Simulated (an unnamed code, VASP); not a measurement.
# Two plane-wave programs on Br

```xyz
4
Lattice="3.4964 -2.0739 0.0000 3.4964 2.0739 0.0000 0.0000 0.0000 8.5779" Properties=species:S:1:pos:R:3 pbc="T T T"
Br    3.4964   -1.4478    1.0215
Br    3.4964   -0.6261    5.3105
Br    3.4964    1.4478    7.5564
Br    3.4964    0.6261    3.2674
```

Alike in both runs: functional PBE; dispersion D3(BJ); k mesh 6 × 6 × 4; occupations gaussian, width 0.02 eV; no spin polarisation.

The unnamed code relaxed the structure, and its values are those at the end. VASP's run is a single point on that final structure, the one shown.

|  | VASP | unnamed code |
| --- | --- | --- |
| version | VASP 6.6.1 | unnamed code |
| potentials or method | VASP PAW PBE potentials, release 64 (Br) | scalar-relativistic, plane waves, PAW |
| plane-wave cutoff (eV) | 520 | 420 |
| valence electrons in the cell | 28 | 28 |

The unnamed code gave:

* gap on the k mesh at the Fermi level (eV): 1.33
* least direct gap on the mesh (eV): 1.37
* pressure (GPa): 0.0
* rms of the force components (eV/Å): 0.002

Which values does VASP return?

gap on the k mesh at the Fermi level (eV): 1.33; least direct gap on the mesh (eV): 1.37; pressure (GPa): 0.0; rms of the force components (eV/Å): 0.005.

Cost of the runs:

|  | unnamed code | VASP |
| --- | --- | --- |
| wall time | 21 s | not given |
| run on | 2 threads | 1 core |
| processor | Arm Neoverse V1 | Intel Xeon 6975P-C (Granite Rapids) |
| launch command | `dft run input.yaml --threads 2 --pin off --max-ram 5120MiB --backend cpu --events-out ev --progress --plain --runs-dir out` | `mpirun -np 1 vasp_std > vasp.out` |

Each run was timed once on a host shared with other jobs, which can slow it. The unnamed code's time covers its whole relaxation, of 8 steps. The unnamed code was a development build. These times show the scale of the cost.
